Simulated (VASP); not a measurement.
The system is Hf2H5.

```xyz
7
Lattice="3.8612 0.0000 0.0000 -1.9306 3.3439 0.0000 0.0000 0.0000 5.9713" Properties=species:S:1:pos:R:3 pbc="T T T"
Hf    0.0000    2.2293    4.4099
Hf    0.0000    2.2293    1.5613
H    -0.4698    2.5005    2.9856
H     0.0000    1.6868    2.9856
H     0.4698    2.5005    2.9856
H     1.9306    1.1146    0.4921
H     1.9306    1.1146    5.4792
```

The cell was generated, and may not be a known phase.

- Program: VASP 6.6.1
- Task: relaxation of cell and atoms
- Functional: PBE
- Potentials or basis: VASP PAW PBE potentials, release 64 (Hf_pv, H)
- Cutoff: 500 eV
- k mesh: 5 × 5 × 3
- Occupations: gaussian, width 0.2 eV
- Spin: no spin polarisation

At the start: pressure 27.4 GPa; volume 11.01 Å³/atom.

**Question.** How do energy, volume and symmetry change on relaxing?

**Answer.** Over 22 steps the energy falls by 1396.7 meV/atom and the volume is 9.98 Å³/atom (-9.4 %); space group P-6m2 (No. 187, to 0.1 Å) before and after.

Step by step:
```tsv
step	energy change (eV)	largest force (eV/Å)	pressure (GPa)	volume (Å³)
1	0.0000	12.4027	27.44	77.10
2	-2.0978	4.4984	-11.46	98.29
3	-2.8984	4.0769	-12.79	95.41
4	-3.6151	3.8025	-13.43	92.84
5	-5.1844	2.7461	-9.15	84.95
6	-5.1221	3.1038	-4.94	82.73
7	-5.2082	2.4196	-7.95	84.20
8	-6.7217	1.9003	-8.52	79.14
9	-9.2106	1.1313	1.26	64.98
10	-9.2112	1.0028	4.63	63.25
11	-9.2255	1.0636	3.01	64.04
12	-9.4145	0.8633	1.11	65.84
13	-9.6423	0.4134	-3.37	71.38
14	-9.7606	0.3710	1.45	68.58
15	-9.7613	0.3951	1.87	68.36
16	-9.7042	1.1993	-2.06	69.65
17	-9.7721	0.1154	0.64	68.72
18	-9.7721	0.1023	0.67	68.71
19	-9.7761	0.0859	-0.14	69.62
20	-9.7763	0.0820	-0.34	69.85
21	-9.7766	0.1565	0.37	69.82
22	-9.7771	0.0527	0.06	69.83
```

Final structure:
```cif
data_structure
_symmetry_space_group_name_H-M 'P 1'
_symmetry_Int_Tables_number 1
_cell_length_a 3.5359
_cell_length_b 3.5359
_cell_length_c 6.4494
_cell_angle_alpha 90.000
_cell_angle_beta 90.000
_cell_angle_gamma 120.000
_cell_volume 69.83
loop_
_atom_site_label
_atom_site_type_symbol
_atom_site_fract_x
_atom_site_fract_y
_atom_site_fract_z
_atom_site_occupancy
Hf1 Hf 0.33333 0.66667 0.73388 1
Hf2 Hf 0.33333 0.66667 0.26612 1
H1 H 0.15405 0.84595 0.50000 1
H2 H 0.15405 0.30811 0.50000 1
H3 H 0.69189 0.84595 0.50000 1
H4 H 0.66667 0.33333 0.21126 1
H5 H 0.66667 0.33333 0.78874 1
```

Caveat: the k points lie up to 0.41 Å⁻¹ apart in the final cell, too coarse for converged energies and pressures of a metal; an odd number of electrons without spin polarisation forces a metal; a magnetic or distorted state may lie lower; the relaxation stopped at a loose force limit of 0.08 eV/Å, so its end isn't a converged minimum.

The PBE cell relaxation behind this (7 atoms in its input) needed 2.4 min on one MPI rank of Intel Xeon 8481C. Command: `mpirun -np 1 vasp_std > vasp.out`. The host was shared with other jobs.
